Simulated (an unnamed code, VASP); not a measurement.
## Two plane-wave programs on B2P3

Contents of INCAR:

```
PREC     = Accurate       # precision mode
ENCUT    = 1230           # plane-wave cutoff, eV
EDIFF    = 1E-7           # SCF threshold, eV
ISMEAR   = 0              # smearing method
SIGMA    = 0.1            # smearing width, eV
LREAL    = False          # projectors in reciprocal space
LASPH    = True           # aspherical terms in the spheres
NELM     = 120            # most SCF steps
ALGO     = Normal         # electronic algorithm
ISIF     = 3              # what is computed and relaxed
LWAVE    = False          # write WAVECAR
LCHARG   = False          # write CHGCAR
GGA      = PE             # functional
IBRION   = 2              # ionic algorithm
NSW      = 90             # ionic steps
EDIFFG   = -0.04          # ionic threshold
GGA_COMPAT= False        
NELMIN   = 4
```

File KPOINTS:

```
Automatic mesh
0
Gamma
  6 6 4
```

The input POSCAR:

```
B2P3
1.0
    2.3875914100     -2.6539248000      0.0000000000
    2.3875914100      2.6539248000      0.0000000000
    0.0000000000      0.0000000000      5.9341119500
B P
2 3
Direct
    0.0000000000      0.0000000000      0.3166697300
    0.0000000000      0.0000000000      0.6833302700
    0.0000000000      0.0000000000      0.0000000000
    0.0000000000      0.5000000000      0.0000000000
    0.5000000000      0.0000000000      0.0000000000
```

Input for the unnamed code:

```yaml
crystal:
  lattice:
    - [2.38759141, -2.6539248, 0.0]
    - [2.38759141, 2.6539248, 0.0]
    - [0.0, 0.0, 5.93411195]
  atoms:
    - { symbol: B, position: [0.0, 0.0, 0.31666973] }
    - { symbol: B, position: [0.0, 0.0, 0.68333027] }
    - { symbol: P, position: [0.0, 0.0, 0.0] }
    - { symbol: P, position: [0.0, 0.5, 0.0] }
    - { symbol: P, position: [0.5, 0.0, 0.0] }
basis:
  ecutwfc: 420
kpoints:
  mp_grid: { grid: [6, 6, 4] }
hamiltonian:
  xc: pbe
scf:
  occupations: { method: gaussian, width: 0.1 }
  lower_state_search: "off"
output:
  forces: true
  stress: true
  eigenvalues: true
relax:
  adjacent_minimum: "off"
  f_tol: 0.04
  max_steps: 70
  cell: { stress_tol: 0.4 }
```

Alike in both runs: task relaxation of cell and atoms; functional PBE; k mesh 6 × 6 × 4; occupations gaussian, width 0.1 eV; no spin polarisation.

```csv
,VASP,unnamed code
version,VASP 6.6.1,unnamed code
potentials or method,"VASP PAW PBE potentials, release 64 (B_h, P)","scalar-relativistic, plane waves, PAW"
plane-wave cutoff (eV),1230,420
valence electrons in the cell,21,21
```

|  | VASP | unnamed code | unnamed code less VASP |
| --- | --- | --- | --- |
| gap on the k mesh at the Fermi level, each at its own relaxed structure (eV) | none | none | - |
| relaxed volume (Å³/atom) | 20.65 | 20.84 | +0.197 |
| relaxed length of the cell vector where the two differ most in proportion (Å) | 5.030 | 5.066 | +0.0353 |

A gap of «none» marks a metal or a gap that the smearing closes.

Noted on VASP's run: the volume moved by over 15 %.

How long it took:

|  | unnamed code | VASP |
| --- | --- | --- |
| wall time | 150 s | not given |
| run on | 1 thread | 1 core |
| processor | AMD EPYC (Zen 3) | Intel Xeon 6975P-C (Granite Rapids) |
| launch command | `dft run input.yaml --threads 1 --pin off --max-ram 2560MiB --backend cpu --events-out ev --progress --plain --runs-dir out` | `mpirun -np 1 vasp_std > vasp.out` |

Each time is that of a single run on a host shared with other jobs, which can slow it. The unnamed code's time covers its whole relaxation, of 21 steps. The unnamed code was a development build. These times show the scale of the cost.
